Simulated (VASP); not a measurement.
K8Si8H23 (a cell with a defect): single point with PBE

System: K8Si8H23 (a cell with a defect).

```
CELL_PARAMETERS angstrom
0.00000 5.52432 6.95946
8.97600 0.00000 6.95946
8.97600 5.52432 0.00000
ATOMIC_POSITIONS crystal
K 0.13006 0.00244 0.18844
K 0.42604 0.16190 0.26224
K 0.93951 0.43879 0.27282
K 0.42402 0.56329 0.26727
K 0.51679 0.49690 0.65058
K 0.94926 0.68175 0.69400
K 0.51934 0.73878 0.83236
K 0.90676 0.94797 0.82142
Si 0.44918 0.19161 0.87378
Si 0.22102 0.90221 0.53971
Si 0.24796 0.56026 0.00022
Si 0.10638 0.29843 0.62820
Si 0.98013 0.65086 0.42390
Si 0.79639 0.37423 0.00293
Si 0.78542 0.14798 0.37878
Si 0.64565 0.82819 0.17603
H 0.53592 0.23628 0.93045
H 0.25233 0.02525 0.33882
H 0.23319 0.05503 0.76704
H 0.93664 0.29990 0.62202
H 0.34499 0.47517 0.14663
H 0.41441 0.80561 0.56795
H 0.29190 0.36658 0.73023
H 0.93163 0.79198 0.21662
H 0.24858 0.97684 0.59766
H 0.41916 0.57272 0.85956
H 0.47581 0.78090 0.23733
H 0.16369 0.60347 0.45549
H 0.75593 0.52263 0.79539
H 0.58252 0.30013 0.30816
H 0.68975 0.59854 0.36807
H 0.68291 0.76871 0.07375
H 0.68733 0.04210 0.59196
H 0.98296 0.32288 0.94470
H 0.90019 0.88596 0.32203
H 0.59491 0.17867 0.74209
H 0.78649 0.50446 0.01309
H 0.76203 0.99065 0.42421
H 0.06784 0.34267 0.73600
```

* Program: VASP 6.6.1
* Task: single point
* Functional: PBE
* Potentials or basis: VASP PAW PBE potentials, release 64 (K_sv, Si, H)
* Cutoff: 400 eV
* k mesh: 1 × 1 × 1
* Occupations: fermi-dirac, width 0.05 eV
* Spin: no spin polarisation

* Largest force: 3.051 eV/Å

Forces in eV/Å, atoms in the order of the input:
```
K   -0.470 -0.160  0.146
K   -0.267  0.628  0.711
K   -0.032  0.242  0.140
K    0.199 -0.002 -0.291
K    0.448 -0.295  1.428
K    0.153  0.330  0.415
K    0.702 -0.681  0.658
K    0.089  0.147  0.325
Si  -1.033 -0.285 -1.605
Si  -1.216 -0.287 -0.731
Si  -1.227 -1.991  1.057
Si  -3.029  0.311  0.195
Si   0.367 -2.417  0.609
Si  -1.308 -0.532 -0.427
Si   1.232 -0.785 -2.399
Si   0.748  0.396 -2.688
H    0.223 -0.246  0.284
H    0.537  0.236 -0.478
H    1.046 -1.266  0.494
H    0.033  0.033 -0.599
H    0.298  1.337  0.238
H   -0.634  0.279 -0.017
H   -0.059  1.471  0.562
H   -0.736  1.253 -0.347
H    1.237 -0.410  0.608
H    0.956 -0.009 -1.665
H    0.441 -0.519  0.655
H    0.106  0.030  0.818
H    0.293  0.510 -0.670
H   -0.776  1.379  0.025
H   -0.148 -0.324  1.179
H   -1.011 -0.167  0.130
H   -0.126  0.195  1.126
H    0.515  0.281  0.235
H   -0.521  1.239 -1.063
H    0.769 -0.224 -0.279
H    0.455  0.175  0.462
H    0.255 -0.648  1.176
H    1.491  0.773 -0.418
```

Levels at points of the mesh, in eV from the Fermi level:
```csv
k point,band 62,band 63,band 64,band 65,band 66,band 67
"(0.00, 0.00, 0.00)",-1.64,-1.32,-0.51,0.52,0.71,0.98
```

Wall time 2.3 min on 1 thread of AMD EPYC 7R43 64-Core Processor (Zen 3), with other jobs on the host, peak memory 0.62 GiB.

Caveat: the k points lie up to 0.81 Å⁻¹ apart; the cell carries a net charge on a neutralising background, which shifts energy and pressure; the cell is charged against a uniform background, so pressure and absolute levels hang on convention.
